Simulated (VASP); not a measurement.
The system is W.

```
W
1.0
     1.49695    0.86426    2.09871
    -1.49695    0.86426    2.09871
     0.00000   -1.72852    2.09871
W
1
Direct
  0.50000 0.50000 0.50000
```

| Item | Value |
| --- | --- |
| Program | VASP 6.6.1 |
| Task | relaxation of cell and atoms |
| Functional | r2SCAN |
| Potentials or basis | VASP PAW PBE potentials, release 64 (W_sv) |
| Cutoff | 550 eV |
| k mesh | 24 × 24 × 24 |
| Occupations | gaussian, width 0.1 eV |
| Spin | no spin polarisation |

At the start: pressure 2.3 GPa; volume 16.29 Å³/atom.

Problem. How do energy, volume and symmetry change on relaxing?

Solution. Over 5 steps the energy falls by 2.0 meV/atom and the volume is 16.40 Å³/atom (+0.7 %); space group R-3m (No. 166, to 0.1 Å) before and after.

Step by step:
```tsv
step	energy change (eV)	largest force (eV/Å)	pressure (GPa)	volume (Å³)
1	0.0000	0.0000	2.31	16.29
2	0.0097	0.0000	-7.85	16.85
3	-0.0016	0.0000	-0.59	16.44
4	-0.0020	0.0000	0.18	16.39
5	-0.0020	0.0000	-0.05	16.40
```

Final structure:
```
W
1.0
     1.49479    0.86302    2.11907
    -1.49479    0.86302    2.11907
     0.00000   -1.72603    2.11907
W
1
Direct
  0.50000 0.50000 0.50000
```

Caveat: the PAW data sets were made with another functional, which shifts forces and pressure a little.

The r2SCAN cell relaxation behind this took 24 min on 4 MPI ranks of virtual AMD Turin. Launch command: `mpirun -np 4 vasp_std > vasp.out`. The host was shared with other jobs.
